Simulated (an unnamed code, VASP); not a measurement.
**One calculation of K2PbS2O8, two programs**

POSCAR

```
K2PbS2O8
1.0
    2.7381878567      1.5808934961      6.8670744455
   -2.7381878567      1.5808934961      6.8670744455
    0.0000000000     -3.1617869923      6.8670744455
K Pb S O
2 1 2 8
Direct
    0.7984855544      0.7984855544      0.7984855544
    0.2015144456      0.2015144456      0.2015144456
    0.0000000000      0.0000000000      0.0000000000
    0.5971010765      0.5971010765      0.5971010765
    0.4028989235      0.4028989235      0.4028989235
    0.6691737421      0.6691737421      0.6691737421
    0.3308262579      0.3308262579      0.3308262579
    0.7209140395      0.2748313280      0.7209140395
    0.2748313280      0.7209140395      0.7209140395
    0.7209140395      0.7209140395      0.2748313280
    0.2790859605      0.7251686720      0.2790859605
    0.2790859605      0.2790859605      0.7251686720
    0.7251686720      0.2790859605      0.2790859605
```

The input INCAR.step1:

```
SYSTEM = K2PbS2O8
PREC = Accurate
ENCUT = 520
ISMEAR = -1
SIGMA = 0.02
LREAL = .FALSE.
LASPH = .TRUE.
NELM = 100
NBANDS = 58
GGA = PE
ALGO = Normal
EDIFF = 1E-4
LWAVE = .TRUE.
LCHARG = .FALSE.
```

INCAR.step2

```
SYSTEM = K2PbS2O8
PREC = Accurate
ENCUT = 520
EDIFF = 1E-8
ISMEAR = -1
SIGMA = 0.02
LREAL = .FALSE.
LASPH = .TRUE.
NELM = 100
ALGO = Normal
ISIF = 2
LWAVE = .FALSE.
LCHARG = .FALSE.
METAGGA = R2SCAN
LMIXTAU = .TRUE.
LEFG = .TRUE.
NBANDS = 58
ISTART = 1
```

Contents of KPOINTS:

```
regular mesh
0
G
  5 5 5
  0 0 0
```

Input for the unnamed code:

```yaml
crystal:
  lattice:
    - [2.7381878567, 1.5808934961, 6.8670744455]
    - [-2.7381878567, 1.5808934961, 6.8670744455]
    - [0.0, -3.1617869923, 6.8670744455]
  atoms:
    - { symbol: K, position: [0.7984855544, 0.7984855544, 0.7984855544] }
    - { symbol: K, position: [0.2015144456, 0.2015144456, 0.2015144456] }
    - { symbol: Pb, position: [0.0, 0.0, 0.0] }
    - { symbol: S, position: [0.5971010765, 0.5971010765, 0.5971010765] }
    - { symbol: S, position: [0.4028989235, 0.4028989235, 0.4028989235] }
    - { symbol: O, position: [0.6691737421, 0.6691737421, 0.6691737421] }
    - { symbol: O, position: [0.3308262579, 0.3308262579, 0.3308262579] }
    - { symbol: O, position: [0.7209140395, 0.274831328, 0.7209140395] }
    - { symbol: O, position: [0.274831328, 0.7209140395, 0.7209140395] }
    - { symbol: O, position: [0.7209140395, 0.7209140395, 0.274831328] }
    - { symbol: O, position: [0.2790859605, 0.725168672, 0.2790859605] }
    - { symbol: O, position: [0.2790859605, 0.2790859605, 0.725168672] }
    - { symbol: O, position: [0.725168672, 0.2790859605, 0.2790859605] }
kpoints:
  mp_grid: { grid: [5, 5, 5] }
scf:
  occupations: { method: fermi_dirac, width: 0.02 }
hamiltonian:
  xc: r2scan
  pseudopotentials: { kind: paw }
output:
  forces: true
  stress: true
  populations: true
  efg:
    quadrupole_moments_barn: { K: 0.0603, S: -0.0694, O: -0.02558 }
    contact_densities: true
```

Alike in both runs: task electric field gradients; functional r2SCAN; k mesh 5 × 5 × 5; occupations fermi-dirac, width 0.02 eV; no spin polarisation.

|  | VASP | unnamed code |
| --- | --- | --- |
| version | VASP 6.6.1 | unnamed code |
| potentials or method | VASP PAW PBE potentials, release 64 (K_sv, Pb_d, S, O) | plane-wave PAW, scalar-relativistic |
| plane-wave cutoff (eV) | 520 | 500 |
| valence electrons in the cell | 92 | 92 |

|  | VASP | unnamed code | unnamed code less VASP |
| --- | --- | --- | --- |
| gap on the k mesh at the Fermi level (eV) | 5.22 | 5.22 | 0.000 |
| pressure (GPa) | -1.8 | -1.2 | +0.63 |
| traceless stress, the component that is largest in VASP (GPa) | 0.14 | 0.23 | +0.087 |
| rms of the force components (eV/Å) | 0.365 | 0.302 | -0.0634 |
| size of Vzz on the site where it differs most (V/Å²) | 130.3 | 165.0 | +34.70 |

VASP's potentials were made for PBE, not for r2SCAN. Atom by atom the forces differ by 0.064 eV/Å (rms over components).

Spin-orbit coupling is off throughout.

How long it took:

- unnamed code: 43 s of wall time on 1 thread of an Arm Neoverse V2, started by `dft run input.yaml --threads 1 --pin off --max-ram 2560MiB --backend cpu --events-out ev --progress --plain --runs-dir out`.

Each time is that of a single run on a host shared with other jobs, which can slow it. A time includes anything else that the run computed. The unnamed code was a development build. These times show the scale of the cost.
